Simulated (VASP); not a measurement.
Input of a VASP 6.6.1 run:

The input INCAR:

```
SYSTEM = Al2O3
ALGO = Normal ; EDIFF = 1E-6
ENCUT = 600 ; GGA = PE
GGA_COMPAT = .False. ; ISIF = 2
ISMEAR = 0 ; LASPH = .True.
LCHARG = .True. ; LELF = .True.
LREAL = .False. ; LVHAR = .True.
LWAVE = .False. ; NBANDS = 35
NELM = 120 ; PREC = Accurate
SIGMA = 0.02
```

KPOINTS

```
k-points
0
Gamma
  6 6 6
  0 0 0
```

File POSCAR:

```
Al2O3
1.0
    2.4040090765      1.3879552706      4.3738397697
   -2.4040090765      1.3879552706      4.3738397697
    0.0000000000     -2.7759105917      4.3738397537
Al O
4 6
Direct
    0.3521261008      0.3521261008      0.3521261008
    0.1478738992      0.1478738992      0.1478738992
    0.6478738992      0.6478738992      0.6478738992
    0.8521261008      0.8521261008      0.8521261008
    0.5561560011      0.9438439989      0.2500000000
    0.2500000000      0.5561560011      0.9438439989
    0.9438439989      0.2500000000      0.5561560011
    0.4438439989      0.0561560011      0.7500000000
    0.7500000000      0.4438439989      0.0561560011
    0.0561560011      0.7500000000      0.4438439989
```

Potentials or basis: VASP PAW PBE potentials, release 64 (Al, O).

Launch:

```console
$ cat potpaw_PBE.64/Al/POTCAR potpaw_PBE.64/O/POTCAR > POTCAR
$ mpirun -np 1 vasp_std > vasp.out
```

Task: Predict the pressure.

Result: -0.4 GPa.

Task: Predict the band gap on the k mesh.

Result: 5.85 eV.

Task: What does it give for the largest force?

Result: 0.008 eV/Å.

Forces on the atoms (eV/Å):
```
Al   0.000  0.000  0.008
Al   0.000  0.000 -0.008
Al   0.000  0.000 -0.008
Al   0.000  0.000  0.008
O    0.001  0.000  0.000
O    0.000  0.001  0.000
O    0.000 -0.001  0.000
O   -0.001  0.000  0.000
O    0.000 -0.001  0.000
O    0.000  0.001  0.000
```

Run time: the PBE single point behind this (10 atoms in its input) took 3 min on one MPI rank of Intel Xeon 8481C. The host was shared, so the time is rough.
